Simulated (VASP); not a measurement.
# Tl2InI6 (Fm-3m) in VASP: single point with PBE

Aim: the single point of Tl2InI6 with PBE.

All numbers are computed with VASP 6.6.1; they aren't measurements. Logs are shortened: lines on timing, memory, paths and dates and some standing lists are left out, and cuts for length are marked.

## (1) The cell of the first run

Symmetry: Fm-3m, No. 225, cubic system. Conventional cell: a = 11.181 Å, b = 11.181 Å, c = 11.181 Å, α = 90.00°, β = 90.00°, γ = 90.00°. Within 3.5 Å of In (site symmetry m-3m) lie 6 I at 2.68 Å. Within 5.2 Å of Tl (site symmetry -43m) lie 12 I at 3.95 Å and 4 In at 4.84 Å. Within 3.5 Å of I (site symmetry 4mm) lie 1 In at 2.68 Å.

## (2) Single point, PBE

Input file INCAR:

```
ALGO = Normal
EDIFF = 1E-6
ENCUT = 500
GGA = PE
GGA_COMPAT = F
ISIF = 2
ISMEAR = 0
LASPH = T
LCHARG = F
LREAL = F
LWAVE = F
NBANDS = 50
NELM = 120
PREC = Accurate
SIGMA = 0.0699
```

Input file KPOINTS:

```
k-points
0
Gamma
  5 5 5
```

Input file POSCAR:

```
Tl2InI6
1.0
    0.0000000000      5.5907020000      5.5907020000
    5.5907020000      0.0000000000      5.5907020000
    5.5907020000      5.5907020000      0.0000000000
In Tl I
1 2 6
Direct
    0.0000000000      0.0000000000      0.0000000000
    0.2500000000      0.2500000000      0.2500000000
    0.7500000000      0.7500000000      0.7500000000
    0.7600000000      0.2400000000      0.2400000000
    0.2400000000      0.7600000000      0.2400000000
    0.2400000000      0.7600000000      0.7600000000
    0.7600000000      0.2400000000      0.7600000000
    0.2400000000      0.2400000000      0.7600000000
    0.7600000000      0.7600000000      0.2400000000
```

Potentials or basis: VASP PAW PBE potentials, release 64 (In_d, Tl_d, I).

Launch:

```
$ cat potpaw_PBE.64/In_d/POTCAR potpaw_PBE.64/Tl_d/POTCAR potpaw_PBE.64/I/POTCAR > POTCAR
$ mpirun -np 1 vasp_std > vasp.out
```

OUTCAR:

```text
EDIFF = 1E-6
   ENCUT = 500
   GGA = PE
   ISIF = 2
   ISMEAR = 0
   LASPH = T
   LREAL = F
   NELM = 120
   PREC = Accurate

 ion  position               nearest neighbor table
   1  0.000  0.000  0.000-   4 2.68   5 2.68   6 2.68   7 2.68   8 2.68   9 2.68
   2  0.250  0.250  0.250-
   3  0.750  0.750  0.750-
   4  0.760  0.240  0.240-   1 2.68
   5  0.240  0.760  0.240-   1 2.68
   6  0.240  0.760  0.760-   1 2.68
   7  0.760  0.240  0.760-   1 2.68
   8  0.240  0.240  0.760-   1 2.68
   9  0.760  0.760  0.240-   1 2.68

  LATTYP: Found a face centered cubic cell.
 ALAT       =    11.1814040000

  Lattice vectors:

 A1 = (   0.0000000000,   5.5907020000,   5.5907020000)
 A2 = (   5.5907020000,   0.0000000000,   5.5907020000)
 A3 = (   5.5907020000,   5.5907020000,   0.0000000000)

Analysis of symmetry for initial positions (statically):
=====================================================================
 Subroutine PRICEL returns:
 Original cell was already a primitive cell.

 Routine SETGRP: Setting up the symmetry group for a
 face centered cubic supercell.

 Subroutine GETGRP returns: Found 48 space group operations
 (whereof 48 operations were pure point group operations)
 out of a pool of 48 trial point group operations.

The static configuration has the point symmetry O_h .

Analysis of symmetry for dynamics (positions and initial velocities):
=====================================================================
 Subroutine PRICEL returns:
 Original cell was already a primitive cell.

 Routine SETGRP: Setting up the symmetry group for a
 face centered cubic supercell.

 Subroutine GETGRP returns: Found 48 space group operations
 (whereof 48 operations were pure point group operations)
 out of a pool of 48 trial point group operations.

The dynamic configuration has the point symmetry O_h .

 Subroutine INISYM returns: Found 48 space group operations
 (whereof 48 operations are pure point group operations),
 and found     1 'primitive' translations

----------------------------------------------------------------------------------------

                                     Primitive cell

  volume of cell :     349.4854

  direct lattice vectors                    reciprocal lattice vectors
     0.000000000  5.590702000  5.590702000    -0.089434207  0.089434207  0.089434207
     5.590702000  0.000000000  5.590702000     0.089434207 -0.089434207  0.089434207
     5.590702000  5.590702000  0.000000000     0.089434207  0.089434207 -0.089434207

  length of vectors
     7.906446592  7.906446592  7.906446592     0.154904590  0.154904590  0.154904590

  position of ions in fractional coordinates (direct lattice)
     0.000000000  0.000000000  0.000000000
     0.250000000  0.250000000  0.250000000
     0.750000000  0.750000000  0.750000000
     0.760000000  0.240000000  0.240000000
     0.240000000  0.760000000  0.240000000
     0.240000000  0.760000000  0.760000000
     0.760000000  0.240000000  0.760000000
     0.240000000  0.240000000  0.760000000
     0.760000000  0.760000000  0.240000000

  ion indices of the primitive-cell ions
   primitive index   ion index
                 1           1
                 2           2
                 3           3
                 4           4
                 5           5
                 6           6
                 7           7
                 8           8
                 9           9

----------------------------------------------------------------------------------------

 KPOINTS: k-points

Automatic generation of k-mesh.
 Grid dimensions read from file:
 generate k-points for:    5    5    5

 Generating k-lattice:

  Cartesian coordinates                     Fractional coordinates (reciprocal lattice)
    -0.017886841  0.017886841  0.017886841     0.200000000  0.000000000  0.000000000
     0.017886841 -0.017886841  0.017886841     0.000000000  0.200000000  0.000000000
     0.017886841  0.017886841 -0.017886841     0.000000000  0.000000000  0.200000000

  Length of vectors
     0.030980918  0.030980918  0.030980918

  Shift w.r.t. Gamma in fractional coordinates (k-lattice)
     0.000000000  0.000000000  0.000000000

 Subroutine IBZKPT returns following result:
 ===========================================

 Found     10 irreducible k-points:

 Following reciprocal coordinates:
            Coordinates               Weight
  0.000000  0.000000  0.000000      1.000000
  0.200000  0.000000  0.000000      8.000000
  0.400000  0.000000  0.000000      8.000000
  0.200000  0.200000  0.000000      6.000000
  0.400000  0.200000  0.000000     24.000000
 -0.400000  0.200000  0.000000     24.000000
 -0.200000  0.200000  0.000000     12.000000
  0.400000  0.400000  0.000000      6.000000
 -0.400000  0.400000  0.000000     12.000000
 -0.400000  0.400000  0.200000     24.000000
   k-points           NKPTS =     10   k-points in BZ     NKDIM =     10   number of bands    NBANDS=     50
   number of dos      NEDOS =    301   number of ions     NIONS =      9
   total plane-waves  NPLWV = 216000
   dimension x,y,z NGX =    60 NGY =   60 NGZ =   60
   dimension x,y,z NGXF=   120 NGYF=  120 NGZF=  120
   ions per type =               1   2   6
   NGX,Y,Z   is equivalent  to a cutoff of  12.62, 12.62, 12.62 a.u.
   NGXF,Y,Z  is equivalent  to a cutoff of  25.23, 25.23, 25.23 a.u.
 SYSTEM =  unknown system
   PREC   = accura    normal or accurate (medium, high low for compatibility)
   ISTART =      0    job   : 0-new  1-cont  2-samecut
   ICHARG =      2    charge: 1-file 2-atom 10-const
   ISPIN  =      1    spin polarized calculation?
   LNONCOLLINEAR =      F non collinear calculations
   LSORBIT =      F    spin-orbit coupling
   LASPH  =      T    aspherical Exc in radial PAW
   ENCUT  =  500.0 eV  36.75 Ry    6.06 a.u.  14.42 14.42 14.42*2*pi/ulx,y,z
   NELM   =    120;   NELMIN=  2; NELMDL= -5     # of ELM steps
   EDIFF  = 0.1E-05   stopping-criterion for ELM
   LREAL  =      F    real-space projection
   EDIFFG = 0.1E-04   stopping-criterion for IOM
   NSW    =      0    number of steps for IOM
   IBRION =     -1    ionic relax: 0-MD 1-quasi-New 2-CG
   NFREE  =      0    steps in history (QN), initial steepest desc. (CG)
   ISIF   =      2    stress and relaxation
   ISYM   =      2    0-nonsym 1-usesym 2-fastsym
   POTIM  = 0.5000    time-step for ionic-motion
   TEBEG  =    0.0;   TEEND  =   0.0 temperature during run
   PSTRESS=    0.0 pullay stress
   NELECT =      81.0000    total number of electrons
   NUPDOWN=      -1.0000    fix difference up-down
   EMIN   =  10.00;   EMAX   =-10.00  energy-range for DOS
   EFERMI =   0.00;   METHOD = LEGACY
   ISMEAR =     0;   SIGMA  =   0.07  broadening in eV -4-tet -1-fermi 0-gaus
   EFERMI_NEDOS =   21; number of points for ismear=-14 and -15
   IALGO  =     38    algorithm
   IMIX   =      4    mixing-type and parameters
     AMIX     =   0.40;   BMIX     =  1.00
     AMIX_MAG =   1.60;   BMIX_MAG =  1.00
  volume/ion in A,a.u.               =      38.83       262.05
  Fermi-wavevector in a.u.,A,eV,Ry     =   1.005604  1.900315 13.758737  1.011239
  Thomas-Fermi vector in A             =   2.138293
   LORBIT       =      0    0 simple, 1 ext, 2 COOP (PROOUT), +10 PAW based schemes
   GGA     = PE    functional components
   LHFCALC =     F    Hartree Fock is set to
   AEXX    =    0.0000 exact exchange contribution
   IVDW    =     0    specifies the selected vdW correction
   LEPSILON=     F    determine dielectric tensor
   LRPA    =     F    only Hartree local field effects (RPA)
 non-spin polarized calculation
 Gauss-broadening in eV      SIGMA  =   0.07
  energy-cutoff  :      500.00
  volume of cell :      349.49
 maximum number of plane-waves:      8904
 NGX is ok and might be reduce to    60

 number of electron      81.0000005 magnetization

 Free energy of the ion-electron system (eV)
  ---------------------------------------------------
  ext. energy  EPLUGINS =         0.00000000
  ---------------------------------------------------
  free energy    TOTEN  =       -18.60460819 eV

  energy without entropy =      -18.57956173  energy(sigma->0) =      -18.59208496

 E-fermi :   3.0367     XC(G=0):  -8.3850

 val. band max:        2.9983865901   @ k =   0.4000   0.0000   0.0000
 cond. band min:       3.0519086715   @ k =  -0.4000   0.4000   0.0000
 fundamental gap:      0.0535220814
 Fermi energy:         3.0367222105

 k-point     1 :       0.0000    0.0000    0.0000
  band No.  band energies     occupation
      1     -11.2927      2.00000
      2     -11.2927      2.00000
      3     -10.8714      2.00000
      4     -10.8714      2.00000
      5     -10.8714      2.00000
      6      -9.6327      2.00000
[... 42 lines left out ...]
     49       8.6168      0.00000
     50       8.6282      0.00000

 k-point     2 :       0.2000    0.0000    0.0000
  band No.  band energies     occupation
      1     -11.2935      2.00000
      2     -11.2935      2.00000
      3     -10.8714      2.00000
      4     -10.8714      2.00000
      5     -10.8714      2.00000
      6      -9.5908      2.00000
[... 42 lines left out ...]
     49       8.3780      0.00000
     50       8.9475      0.00000

 k-point     3 :       0.4000    0.0000    0.0000
  band No.  band energies     occupation
      1     -11.2949      2.00000
      2     -11.2949      2.00000
      3     -10.8714      2.00000
      4     -10.8714      2.00000
      5     -10.8714      2.00000
      6      -9.5087      2.00000
[... 360 lines left out ...]
     49       8.9229      0.00000
     50       9.5879      0.00000

 k-point    10 :      -0.4000    0.4000    0.2000
  band No.  band energies     occupation
      1     -11.2979      2.00000
      2     -11.2939      2.00000
      3     -10.8714      2.00000
      4     -10.8714      2.00000
      5     -10.8713      2.00000
      6      -9.4597      2.00000
[... 42 lines left out ...]
     49       8.8825      0.00000
     50       9.4135      0.00000

------------------------ aborting loop because EDIFF is reached ----------------------------------------

  FORCE on cell =-STRESS in cart. coord.  units (eV):
  Direction    XX          YY          ZZ          XY          YZ          ZX
  --------------------------------------------------------------------------------------
  -------------------------------------------------------------------------------------
  Total       11.0113512     11.0113512     11.0113512      0.0000000      0.0000000      0.0000000
  in kB       50.4803283     50.4803283     50.4803283      0.0000000      0.0000000      0.0000000
  external PRESSURE =      50.4803283 kB  Pullay stress =       0.0000000 kB

 VOLUME and BASIS-vectors are now :
 -----------------------------------------------------------------------------
  energy-cutoff  :      500.00
  volume of cell :      349.49
      direct lattice vectors                 reciprocal lattice vectors
     0.000000000  5.590702000  5.590702000    -0.089434207  0.089434207  0.089434207
     5.590702000  0.000000000  5.590702000     0.089434207 -0.089434207  0.089434207
     5.590702000  5.590702000  0.000000000     0.089434207  0.089434207 -0.089434207

 POSITION                                       TOTAL-FORCE (eV/Angst)
 -----------------------------------------------------------------------------------
      0.00000      0.00000      0.00000        -0.000000     -0.000000      0.000000
      2.79535      2.79535      2.79535        -0.000000     -0.000000     -0.000000
      8.38605      8.38605      8.38605        -0.000000     -0.000000      0.000000
      2.68354      5.59070      5.59070         2.101668     -0.000000      0.000000
      5.59070      2.68354      5.59070        -0.000000      2.101668      0.000000
      8.49787      5.59070      5.59070        -2.101668     -0.000000      0.000000
      5.59070      8.49787      5.59070        -0.000000     -2.101668      0.000000
      5.59070      5.59070      2.68354        -0.000000     -0.000000      2.101668
      5.59070      5.59070      8.49787        -0.000000     -0.000000     -2.101668
 -----------------------------------------------------------------------------------
    total drift:                                0.000000      0.000000     -0.000000

  FREE ENERGIE OF THE ION-ELECTRON SYSTEM (eV)
  ---------------------------------------------------
  free  energy   TOTEN  =       -18.6046081920 eV

  energy  without entropy=      -18.5795617348  energy(sigma->0) =      -18.59208496
```

Wall time 5.1 min (1 thread of Intel Xeon (Emerald Rapids), shared host); peak memory 0.58 GiB.

Results:

```
Free energy            : -18.6046 eV
Pressure               : 5.0 GPa
Largest force          : 2.102 eV/Å
Band gap on the k mesh : zero (an odd number of electrons rules out a gap without spin polarisation)
```

Forces on the atoms (eV/Å):
```
In   0.000  0.000  0.000
Tl   0.000  0.000  0.000
Tl   0.000  0.000  0.000
I    2.102  0.000  0.000
I    0.000  2.102  0.000
I   -2.102  0.000  0.000
I    0.000 -2.102  0.000
I    0.000  0.000  2.102
I    0.000  0.000 -2.102
```

Caveat: the cell stands under pressure; spin-orbit coupling is left out, which moves the levels of the heavy elements; an odd number of electrons without spin polarisation forces a metal; a magnetic or distorted state may lie lower.

The gap in the log of VASP goes by the Fermi energy; the results here count the filled bands.